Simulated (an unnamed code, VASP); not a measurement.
# Two plane-wave programs on BP

```
B P
1.0
     0.00000    2.29100    2.29100
     2.29100    0.00000    2.29100
     2.29100    2.29100    0.00000
B P
1 1
Direct
  0.00000 0.00000 0.00000
  0.25000 0.25000 0.25000
```

Change from the starting cell: hydrostatic strain +1.0%.

Alike in both runs: task single point; functional HSE06; k mesh 6 × 6 × 6; no spin polarisation.

|  | VASP | unnamed code |
| --- | --- | --- |
| version | VASP 6.6.1 | unnamed code |
| potentials or method | VASP PAW PBE potentials, release 64 (B, P) | plane waves, PAW |
| plane-wave cutoff (eV) | 520 | 420 |
| occupations | gaussian, width 0.01 eV | fixed |
| valence electrons in the cell | 8 | 8 |

VASP gave:

* gap on the k mesh at the Fermi level (eV): 2.12
* pressure (GPa): -6.6

**Question.** What did the unnamed code give for the same quantities?

**Answer.** gap on the k mesh at the Fermi level (eV): 2.12; pressure (GPa): -6.1.

The unnamed code's warnings: stress exchange threshold loose, stress scf threshold loose.

Cost of the runs:

- unnamed code: 26 s of wall time on 1 NVIDIA H100 GPU, with 2 threads of an AMD EPYC 7R13 (Zen 3).

Each time is that of a single run on a shared host, so it is rough. A time includes anything else that the run computed. The unnamed code was a development build.
